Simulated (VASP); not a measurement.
# SiPb (CsCl type) (Pm-3m) in VASP: further runs, part 2 of 2

VASP 6.6.1. The steps go on from the part before.

### Step 3. Single point, PBEsol

The input, INCAR:

```
SYSTEM = SiPb
PREC = Accurate
ENCUT = 500
EDIFF = 1E-6
ISMEAR = -1
SIGMA = 0.08
LREAL = .False.
LASPH = .True.
NELM = 120
ALGO = Normal
ISIF = 2
LWAVE = .False.
LCHARG = .True.
GGA = PS
LELF = .True.
LVHAR = .True.
NBANDS = 16
GGA_COMPAT = .False.
```

The input, KPOINTS:

```
Automatic mesh
0
Gamma
  11 11 11
  0.5 0.5 0.5
```

The input, POSCAR:

```
SiPb
1.0
    2.7433912084      0.0000000000      0.0000000000
    0.0000000000      2.7433912084      0.0000000000
    0.0000000000      0.0000000000      2.7433912084
Pb Si
1 1
Direct
    0.0000000000      0.0000000000      0.0000000000
    0.5000000000      0.5000000000      0.5000000000
```

Potentials or basis: VASP PAW PBE potentials, release 64 (Pb_d, Si).

Command:

```sh
$ cat potpaw_PBE.64/Pb_d/POTCAR potpaw_PBE.64/Si/POTCAR > POTCAR
$ mpirun -np 1 vasp_std > vasp.out
```

OUTCAR:

```text
SYSTEM = SiPb
   PREC = Accurate
   ENCUT = 500
   EDIFF = 1E-6
   ISMEAR = -1
   LREAL = .False.
   LASPH = .True.
   NELM = 120
   ISIF = 2
   GGA = PS

 ion  position               nearest neighbor table
   1  0.000  0.000  0.000-   2 2.38   2 2.38   2 2.38   2 2.38   2 2.38   2 2.38   2 2.38   2 2.38

   2  0.500  0.500  0.500-   1 2.38   1 2.38   1 2.38   1 2.38   1 2.38   1 2.38   1 2.38   1 2.38

  LATTYP: Found a simple cubic cell.
 ALAT       =     2.7433912084

  Lattice vectors:

 A1 = (   2.7433912084,   0.0000000000,   0.0000000000)
 A2 = (   0.0000000000,   2.7433912084,   0.0000000000)
 A3 = (   0.0000000000,   0.0000000000,   2.7433912084)

Analysis of symmetry for initial positions (statically):
=====================================================================
 Subroutine PRICEL returns:
 Original cell was already a primitive cell.

 Routine SETGRP: Setting up the symmetry group for a
 simple cubic supercell.

 Subroutine GETGRP returns: Found 48 space group operations
 (whereof 48 operations were pure point group operations)
 out of a pool of 48 trial point group operations.

The static configuration has the point symmetry O_h .

Analysis of symmetry for dynamics (positions and initial velocities):
=====================================================================
 Subroutine PRICEL returns:
 Original cell was already a primitive cell.

 Routine SETGRP: Setting up the symmetry group for a
 simple cubic supercell.

 Subroutine GETGRP returns: Found 48 space group operations
 (whereof 48 operations were pure point group operations)
 out of a pool of 48 trial point group operations.

The dynamic configuration has the point symmetry O_h .

 Subroutine INISYM returns: Found 48 space group operations
 (whereof 48 operations are pure point group operations),
 and found     1 'primitive' translations

----------------------------------------------------------------------------------------

                                     Primitive cell

  volume of cell :      20.6473

  direct lattice vectors                    reciprocal lattice vectors
     2.743391208  0.000000000  0.000000000     0.364512359  0.000000000  0.000000000
     0.000000000  2.743391208  0.000000000     0.000000000  0.364512359  0.000000000
     0.000000000  0.000000000  2.743391208     0.000000000  0.000000000  0.364512359

  length of vectors
     2.743391208  2.743391208  2.743391208     0.364512359  0.364512359  0.364512359

  position of ions in fractional coordinates (direct lattice)
     0.000000000  0.000000000  0.000000000
     0.500000000  0.500000000  0.500000000

  ion indices of the primitive-cell ions
   primitive index   ion index
                 1           1
                 2           2

----------------------------------------------------------------------------------------

 KPOINTS: Automatic mesh

Automatic generation of k-mesh.
 Grid dimensions read from file:
 generate k-points for:   11   11   11

 Generating k-lattice:

  Cartesian coordinates                     Fractional coordinates (reciprocal lattice)
     0.033137487  0.000000000  0.000000000     0.090909091  0.000000000  0.000000000
     0.000000000  0.033137487  0.000000000     0.000000000  0.090909091  0.000000000
     0.000000000  0.000000000  0.033137487     0.000000000  0.000000000  0.090909091

  Length of vectors
     0.033137487  0.033137487  0.033137487

  Shift w.r.t. Gamma in fractional coordinates (k-lattice)
     0.500000000  0.500000000  0.500000000

 Subroutine IBZKPT returns following result:
 ===========================================

 Found     56 irreducible k-points:

 Following reciprocal coordinates:
            Coordinates               Weight
  0.045455  0.045455  0.045455      8.000000
  0.136364  0.045455  0.045455     24.000000
  0.227273  0.045455  0.045455     24.000000
  0.318182  0.045455  0.045455     24.000000
  0.409091  0.045455  0.045455     24.000000
  0.500000  0.045455  0.045455     12.000000
[... 16 lines left out ...]
  0.227273  0.136364  0.136364     24.000000
  0.318182  0.136364  0.136364     24.000000
 [... further k-points ...]
   k-points           NKPTS =     56   k-points in BZ     NKDIM =     56   number of bands    NBANDS=     16
   number of dos      NEDOS =    301   number of ions     NIONS =      2
   total plane-waves  NPLWV =   8000
   dimension x,y,z NGX =    20 NGY =   20 NGZ =   20
   dimension x,y,z NGXF=    40 NGYF=   40 NGZF=   40
   ions per type =               1   1
   NGX,Y,Z   is equivalent  to a cutoff of  12.12, 12.12, 12.12 a.u.
   NGXF,Y,Z  is equivalent  to a cutoff of  24.24, 24.24, 24.24 a.u.
 SYSTEM =  SiPb
   PREC   = accura    normal or accurate (medium, high low for compatibility)
   ISTART =      0    job   : 0-new  1-cont  2-samecut
   ICHARG =      2    charge: 1-file 2-atom 10-const
   ISPIN  =      1    spin polarized calculation?
   LNONCOLLINEAR =      F non collinear calculations
   LSORBIT =      F    spin-orbit coupling
   LASPH  =      T    aspherical Exc in radial PAW
   ENCUT  =  500.0 eV  36.75 Ry    6.06 a.u.   5.00  5.00  5.00*2*pi/ulx,y,z
   NELM   =    120;   NELMIN=  2; NELMDL= -5     # of ELM steps
   EDIFF  = 0.1E-05   stopping-criterion for ELM
   LREAL  =      F    real-space projection
   EDIFFG = 0.1E-04   stopping-criterion for IOM
   NSW    =      0    number of steps for IOM
   IBRION =     -1    ionic relax: 0-MD 1-quasi-New 2-CG
   NFREE  =      0    steps in history (QN), initial steepest desc. (CG)
   ISIF   =      2    stress and relaxation
   ISYM   =      2    0-nonsym 1-usesym 2-fastsym
   POTIM  = 0.5000    time-step for ionic-motion
   TEBEG  =    0.0;   TEEND  =   0.0 temperature during run
   PSTRESS=    0.0 pullay stress
   NELECT =      18.0000    total number of electrons
   NUPDOWN=      -1.0000    fix difference up-down
   EMIN   =  10.00;   EMAX   =-10.00  energy-range for DOS
   EFERMI =   0.00;   METHOD = LEGACY
   ISMEAR =    -1;   SIGMA  =   0.08  broadening in eV -4-tet -1-fermi 0-gaus
   EFERMI_NEDOS =   21; number of points for ismear=-14 and -15
   IALGO  =     38    algorithm
   IMIX   =      4    mixing-type and parameters
     AMIX     =   0.40;   BMIX     =  1.00
     AMIX_MAG =   1.60;   BMIX_MAG =  1.00
  volume/ion in A,a.u.               =      10.32        69.67
  Fermi-wavevector in a.u.,A,eV,Ry     =   1.563908  2.955358 33.277250  2.445809
  Thomas-Fermi vector in A             =   2.666610
   LORBIT       =      0    0 simple, 1 ext, 2 COOP (PROOUT), +10 PAW based schemes
   GGA     = PS    functional components
   LHFCALC =     F    Hartree Fock is set to
   AEXX    =    0.0000 exact exchange contribution
   IVDW    =     0    specifies the selected vdW correction
   LEPSILON=     F    determine dielectric tensor
   LRPA    =     F    only Hartree local field effects (RPA)
 non-spin polarized calculation
  energy-cutoff  :      500.00
  volume of cell :       20.65
 maximum number of plane-waves:       552
 NGX is ok and might be reduce to    20

 number of electron      17.9999988 magnetization

 Free energy of the ion-electron system (eV)
  ---------------------------------------------------
  ext. energy  EPLUGINS =         0.00000000
  ---------------------------------------------------
  free energy    TOTEN  =         2.79157426 eV

  energy without entropy =        2.80259739  energy(sigma->0) =        2.79708583

 E-fermi :  21.9181     XC(G=0): -14.7413

 val. band max:       21.7906242042   @ k =   0.4091   0.3182   0.3182
 cond. band min:      21.9565539609   @ k =   0.5000   0.1364   0.1364
 fundamental gap:      0.1659297567
 Fermi energy:        21.9181353246

 k-point     1 :       0.0455    0.0455    0.0455
  band No.  band energies     occupation
      1       0.2641      2.00000
      2       0.9682      2.00000
      3       0.9682      2.00000
      4       3.1130      2.00000
      5       3.1182      2.00000
      6       3.1182      2.00000
[... 8 lines left out ...]
     15      36.7070      0.00000
     16      37.4017      0.00000
[... 419 lines left out ...]
 k-point    24 :       0.3182    0.1364    0.1364
  band No.  band energies     occupation
      1       1.4740      2.00000
      2       1.6465      2.00000
      3       2.0523      2.00000
      4       2.3402      2.00000
      5       2.9044      2.00000
      6       4.1327      2.00000
[... 8 lines left out ...]
     15      35.9232      0.00000
     16      36.6187      0.00000

 [... further k-points ...]

------------------------ aborting loop because EDIFF is reached ----------------------------------------

  FORCE on cell =-STRESS in cart. coord.  units (eV):
  Direction    XX          YY          ZZ          XY          YZ          ZX
  --------------------------------------------------------------------------------------
  -------------------------------------------------------------------------------------
  Total       39.4948169     39.4948169     39.4948169      0.0000000      0.0000000     -0.0000000
  in kB     3064.6964127   3064.6964127   3064.6964127      0.0000000      0.0000000     -0.0000000
  external PRESSURE =    3064.6964127 kB  Pullay stress =       0.0000000 kB

 VOLUME and BASIS-vectors are now :
 -----------------------------------------------------------------------------
  energy-cutoff  :      500.00
  volume of cell :       20.65
      direct lattice vectors                 reciprocal lattice vectors
     2.743391208  0.000000000  0.000000000     0.364512359  0.000000000  0.000000000
     0.000000000  2.743391208  0.000000000     0.000000000  0.364512359  0.000000000
     0.000000000  0.000000000  2.743391208     0.000000000  0.000000000  0.364512359

 POSITION                                       TOTAL-FORCE (eV/Angst)
 -----------------------------------------------------------------------------------
      0.00000      0.00000      0.00000         0.000000      0.000000      0.000000
      1.37170      1.37170      1.37170         0.000000      0.000000      0.000000
 -----------------------------------------------------------------------------------
    total drift:                                0.000000      0.000000      0.000000

  FREE ENERGIE OF THE ION-ELECTRON SYSTEM (eV)
  ---------------------------------------------------
  free  energy   TOTEN  =         2.7915742646 eV

  energy  without entropy=        2.8025973865  energy(sigma->0) =        2.79708583
```

OSZICAR:

```text
N       E                     dE             d eps       ncg     rms          rms(c)
DAV:   1     0.128162014114E+03    0.12816E+03   -0.86990E+03  1904   0.147E+03
DAV:   2     0.655411339566E+01   -0.12161E+03   -0.11574E+03  2096   0.338E+02
DAV:   3     0.206636114000E+01   -0.44878E+01   -0.44650E+01  2264   0.658E+01
DAV:   4     0.200786615056E+01   -0.58495E-01   -0.58480E-01  2240   0.702E+00
DAV:   5     0.200633143552E+01   -0.15347E-02   -0.15347E-02  2488   0.112E+00    0.754E+00
DAV:   6     0.258409285365E+01    0.57776E+00   -0.43984E-01  2696   0.203E+01    0.415E+00
DAV:   7     0.277411236052E+01    0.19002E+00   -0.18531E-01  2840   0.994E+00    0.122E+00
DAV:   8     0.279134032167E+01    0.17228E-01   -0.22747E-02  2392   0.244E+00    0.105E-01
DAV:   9     0.279154144962E+01    0.20113E-03   -0.52127E-04  2824   0.504E-01    0.498E-02
DAV:  10     0.279157360885E+01    0.32159E-04   -0.36481E-05  2520   0.596E-02    0.184E-02
DAV:  11     0.279157426459E+01    0.65573E-06   -0.16672E-06  2208   0.103E-02
   1 F= 0.27915743E+01 E0= 0.27970858E+01  d E =-.110231E-01
```

stdout:

```text
POSCAR found type information on POSCAR PbSi
 POSCAR found :  2 types and       2 ions
 scaLAPACK will be used
 -----------------------------------------------------------------------------
|                                                                             |
|                                                                             |
|     You enforced a specific xc type in the INCAR file but a different       |
|     I HOPE YOU KNOW WHAT YOU ARE DOING!                                     |
|                                                                             |
 -----------------------------------------------------------------------------

 LDA part: xc-table for (Slater+PW92), standard interpolation
 POSCAR, INCAR and KPOINTS ok, starting setup
 FFT: planning ... GRIDC
 FFT: planning ... GRID_SOFT
 FFT: planning ... GRID
 WAVECAR not read
 entering main loop
```

Run time: 11 s. Hardware: 1 thread of Intel Xeon (Emerald Rapids), shared host; peak memory 0.13 GiB.

What came out:

```yaml
Free_energy: 2.7916 eV
Pressure: 306.5 GPa
Band_gap_on_the_k_mesh: zero (bands 9 and 10 overlap by 6.08 eV)
```

Levels at points of the mesh, in eV from the Fermi level:
| k point | band 6 | band 7 | band 8 | band 9 | band 10 | band 11 | band 12 | band 13 |
| --- | --- | --- | --- | --- | --- | --- | --- | --- |
| (0.50, 0.50, 0.50) | -5.48 | -5.48 | -5.48 | -4.96 | -3.31 | -1.97 | -1.97 | -1.97 |

Caveat: the cell stands under pressure; the PAW data sets were made with another functional, which shifts forces and pressure a little; spin-orbit coupling is left out, which moves the levels of the heavy elements.

### Step 4. Single point, PBEsol (22.94 Å³/atom)

This run uses another cell than the first one, of 22.94 Å³/atom.

The input, INCAR:

```
PREC = Accurate
ENCUT = 500
EDIFF = 1E-6
ISMEAR = -1
SIGMA = 0.08
LREAL = F
LASPH = T
NELM = 120
ALGO = Normal
ISIF = 2
LWAVE = F
LCHARG = F
GGA = PS
NBANDS = 16
GGA_COMPAT = F
```

The input, KPOINTS:

```
Automatic mesh
0
Gamma
  11 11 11
```

The input, POSCAR:

```
SiPb
1.0
    3.5800044896      0.0000000000      0.0000000000
    0.0000000000      3.5800044896      0.0000000000
    0.0000000000      0.0000000000      3.5800044896
Pb Si
1 1
Direct
    0.0000000000      0.0000000000      0.0000000000
    0.5000000000      0.5000000000      0.5000000000
```

Command:

```sh
$ cat potpaw_PBE.64/Pb_d/POTCAR potpaw_PBE.64/Si/POTCAR > POTCAR
$ mpirun -np 1 vasp_std > vasp.out
```

It took 24 s on 1 thread of Intel Xeon 8481C, shared host; peak memory 0.18 GiB.

The run converged. Its results:

| Quantity | Value |
| --- | --- |
| Free energy | -8.7213 eV |
| Pressure | 0.0 GPa |
| Band gap on the k mesh | zero (bands 9 and 10 overlap by 3.93 eV) |

Levels at points of the mesh, in eV from the Fermi level:
```tsv
k point	band 6	band 7	band 8	band 9	band 10	band 11	band 12	band 13
(0.00, 0.00, 0.00)	-12.30	-2.85	-0.46	-0.46	-0.46	4.08	4.08	8.78
```

Caveat: the PAW data sets were made with another functional, which shifts forces and pressure a little; spin-orbit coupling is left out, which moves the levels of the heavy elements.

### Step 5. Summary

```tsv
cell	k mesh	smearing	gap on the mesh (eV)	pressure (GPa)
a = 2.743 Å, 2 atoms	11 × 11 × 11	methfessel-paxton 0.001 eV	none	307.6
a = 2.743 Å, 2 atoms	11 × 11 × 11, shifted	fermi-dirac 0.08 eV	none	306.5
a = 3.580 Å, 2 atoms	11 × 11 × 11	fermi-dirac 0.08 eV	none	0.0
```

Alike in all rows: task single point; level PBEsol; potentials or basis VASP PAW PBE potentials, release 64 (Pb_d, Si); no spin polarisation; cutoff (eV) 500.

Caveats: the PAW data sets were made with another functional, which shifts forces and pressure a little; spin-orbit coupling is left out, which moves the levels of the heavy elements; the cell stands under pressure (at least some runs).

Total energies depend on the potentials used, so only differences within one code and one set of settings carry meaning.

The gap in the log of VASP goes by the Fermi energy; the results here count the filled bands.